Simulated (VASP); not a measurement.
Wanted: the native input for a VASP 6.6.1 run.

| Item | Value |
| --- | --- |
| Task | electric field gradients |
| Functional | PBEsol |
| Potentials or basis | VASP PAW PBE potentials, release 64 (Hf_pv) |
| Cutoff | 400 eV |
| k mesh | 16 × 16 × 16 |
| Occupations | fermi-dirac, width 0.03 eV |
| Spin | no spin polarisation |
| Dipole correction | no |
| Further INCAR settings | ALGO = Normal; EDIFF = 1e-08; NBANDS = 11 |

The structure of Hf lies in POSCAR:

```
Hf
1.0
    0.0000000000      2.2200000000      2.2644000000
    2.2200000000      0.0000000000      2.2644000000
    2.2200000000      2.2200000000      0.0000000000
Hf
1
Direct
    0.0000000000      0.0000000000      0.0000000000
```

This cell differs from its parent crystal: zz strain of +2 %.

These files were run (other wordings do the same):

INCAR

```
SYSTEM = Hf
ALGO     = Normal         ! electronic algorithm
EDIFF    = 1E-8           ! SCF threshold, eV
ENCUT    = 400            ! plane-wave cutoff, eV
GGA      = PS             ! functional
GGA_COMPAT= .False.      
ISIF     = 2              ! what is computed and relaxed
ISMEAR   = -1             ! smearing method
LASPH    = .True.         ! aspherical terms in the spheres
LCHARG   = .False.        ! write CHGCAR
LEFG     = .True.       
LREAL    = .False.        ! projectors in reciprocal space
LWAVE    = .False.        ! write WAVECAR
NBANDS   = 11             ! bands
NELM     = 120            ! most SCF steps
PREC     = Accurate       ! precision mode
SIGMA    = 0.03           ! smearing width, eV
```

KPOINTS

```
k-points
0
Gamma
  16 16 16
  0 0 0
```

Potentials or basis: VASP PAW PBE potentials, release 64 (Hf_pv).

Launch:

```sh
$ cat potpaw_PBE.64/Hf_pv/POTCAR > POTCAR
$ mpirun -np 1 vasp_std > vasp.out
```

Results of the run:

The pressure is -4.0 GPa, the band gap on the k mesh is zero (bands 5 and 6 overlap by 1.71 eV) and the largest electric field gradient by atom is Hf -16.4 V/Å².

Caveat: the cell differs from its parent crystal (zz strain of +2 %); the cell stands under tension; without QUAD_EFG the Cq values of the log hold for a quadrupole moment of 1 mb, not for the nuclei; the PAW data sets were made with another functional, which shifts forces and pressure a little; spin-orbit coupling is left out, which moves the levels of the heavy elements.

Run time: 41 s on 1 thread of Intel(R) Xeon(R) Processor (Emerald Rapids), with other jobs on the host, peak memory 0.18 GiB.
